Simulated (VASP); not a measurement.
Crystal: Cs.

```xyz
1
Lattice="-2.7501 2.7501 4.0972 2.7501 -2.7501 4.0972 2.7501 2.7501 -4.0972" Properties=species:S:1:pos:R:3 pbc="T T T"
Cs    0.0000    0.0000    0.0000
```

```yaml
Program: VASP 6.6.1
Task: relaxation of cell and atoms
Functional: RPBE
Potentials_or_basis: VASP PAW PBE potentials, release 64 (Cs_sv)
Cutoff: 600 eV
k_mesh: 7 × 7 × 7
Occupations: fermi-dirac, width 0.05 eV
Spin: no spin polarisation
```

At the start: pressure 0.1 GPa; volume 123.95 Å³/atom.

Task: How do energy, volume and symmetry change on relaxing?

Result: Over 11 steps the energy falls by 3.0 meV/atom and the volume is 131.00 Å³/atom (+5.7 %); space group I4/mmm (No. 139, to 0.1 Å) before, Fm-3m (No. 225, to 0.1 Å).

The path:
| step | energy change (eV) | largest force (eV/Å) | pressure (GPa) | volume (Å³) |
| --- | --- | --- | --- | --- |
| 1 | 0.0000 | 0.0000 | 0.10 | 123.95 |
| 2 | -0.0009 | 0.0000 | 0.08 | 125.33 |
| 3 | -0.0024 | 0.0000 | 0.02 | 129.53 |
| 4 | -0.0025 | 0.0000 | -0.01 | 131.59 |
| 5 | -0.0026 | 0.0000 | 0.00 | 131.55 |
| 6 | -0.0028 | 0.0000 | -0.01 | 131.40 |
| 7 | -0.0029 | 0.0000 | -0.01 | 131.08 |
| 8 | -0.0026 | 0.0000 | -0.01 | 130.32 |
| 9 | -0.0029 | 0.0000 | 0.01 | 130.69 |
| 10 | -0.0029 | 0.0000 | 0.01 | 130.92 |
| 11 | -0.0030 | 0.0000 | -0.01 | 131.00 |

Final structure:
```
CELL_PARAMETERS angstrom
-2.84993 2.84993 4.03210
2.84993 -2.84993 4.03210
2.84993 2.84993 -4.03210
ATOMIC_POSITIONS crystal
Cs 0.00000 0.00000 0.00000
```

Caveat: the PAW data sets were made with another functional, which shifts forces and pressure a little.

Timing: the RPBE cell relaxation behind this needed 3.8 min of wall time on one MPI rank of Intel Xeon Platinum 8259CL (Skylake/Cascade Lake). Launch command: `mpirun -np 1 vasp_std > vasp.out`. The host was shared with other jobs, which can slow a run.
